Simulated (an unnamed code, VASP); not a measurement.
CrGe6Mo2: VASP beside the unnamed code

File INCAR:

```
PREC = Accurate
ENCUT = 520
EDIFF = 1E-6
ISMEAR = 0
SIGMA = 0.1
LREAL = False
LASPH = True
NELM = 80
ALGO = Fast
ISIF = 2
LWAVE = False
LCHARG = False
GGA = PE
NBANDS = 72
KPAR = 4
```

The input KPOINTS:

```
Automatic mesh
0
Gamma
  10 10 10
```

File POSCAR:

```
CrGe6Mo2
1.0
    0.0000000000      4.1121621000      7.0111961000
    2.3388320000      0.0000000000      7.0111961000
    2.3388320000      4.1121621000      0.0000000000
Cr Ge Mo
1 6 2
Direct
    0.0000000000      0.0000000000      0.0000000000
    0.6608100000      0.3391900000      0.6608100000
    0.9965000000      0.6740770000      0.3259230000
    0.3259230000      0.0035000000      0.9965000000
    0.3391900000      0.6608100000      0.3391900000
    0.6740770000      0.9965000000      0.0035000000
    0.0035000000      0.3259230000      0.6740770000
    0.3335760000      0.3335760000      0.6664240000
    0.6664240000      0.6664240000      0.3335760000
```

Input for the unnamed code:

```yaml
crystal:
  lattice:
    - [0.0, 4.1121621, 7.0111961]
    - [2.338832, 0.0, 7.0111961]
    - [2.338832, 4.1121621, 0.0]
  atoms:
    - { symbol: Cr, position: [0.0, 0.0, 0.0] }
    - { symbol: Ge, position: [0.66081, 0.33919, 0.66081] }
    - { symbol: Ge, position: [0.9965, 0.674077, 0.325923] }
    - { symbol: Ge, position: [0.325923, 0.0035, 0.9965] }
    - { symbol: Ge, position: [0.33919, 0.66081, 0.33919] }
    - { symbol: Ge, position: [0.674077, 0.9965, 0.0035] }
    - { symbol: Ge, position: [0.0035, 0.325923, 0.674077] }
    - { symbol: Mo, position: [0.333576, 0.333576, 0.666424] }
    - { symbol: Mo, position: [0.666424, 0.666424, 0.333576] }
basis:
  ecutwfc: 420
kpoints:
  mp_grid: { grid: [10, 10, 10] }
  band_path:
    path:
      - [[0.0, 0.0, 0.0], [0.5, 0.0, 0.5], [1.0, 0.5, 0.5], [0.5, 0.5, 0.0], [0.0, 0.0, 0.0], [0.0, 0.35869168, 0.35869168]]
      - [[1.0, 0.64130832, 0.64130832], [1.0, 0.5, 0.5]]
      - [[0.5, 0.0, 0.5], [0.5, 0.1969479, 0.6969479]]
      - [[0.5, 0.8030521, 0.3030521], [0.5, 0.5, 0.0]]
    npoints: 14
hamiltonian:
  xc: pbe
scf:
  occupations: { method: gaussian, width: 0.1 }
  n_extra_bands: 22
output:
  forces: true
  stress: true
  eigenvalues: true
  populations: true
  dos: { projected: true, de: 0.02, nscf_kmesh: { grid: [12, 12, 12] } }
  bader: true
  write_density: true
  write_potential: true
  elf: true
  volumetric_format: npy
```

Alike in both runs: task single point; functional PBE; k mesh 10 × 10 × 10; occupations gaussian, width 0.1 eV; no spin polarisation.

|  | VASP | unnamed code |
| --- | --- | --- |
| version | VASP 6.6.1 | unnamed code |
| potentials or method | VASP PAW PBE potentials, release 64 (Cr_pv, Ge_d, Mo_sv) | scalar-relativistic, plane waves, PAW |
| plane-wave cutoff (eV) | 520 | 420 |
| valence electrons in the cell | 124 | 126 |

```csv
,VASP,unnamed code,unnamed code less VASP
gap on the k mesh at the Fermi level (eV),none,none,-
pressure (GPa),0.2,0.0,-0.24
```

A gap of «none» marks a metal or a gap that the smearing closes. VASP's potentials hold 124 valence electrons a cell and the unnamed code's 126, so a difference there can come from the potentials and not from the codes.

Cost of the runs:

- unnamed code: 44 s of wall time on 4 threads of an AMD EPYC 9R45 (Zen 5), started by `dft run input.yaml --threads 4 --pin off --max-ram 8192MiB --backend cpu --events-out ev --progress --plain --runs-dir out`.

Each run was timed once on a shared host, so it is rough. A run may also have computed things that aren't shown. The unnamed code was a development build.
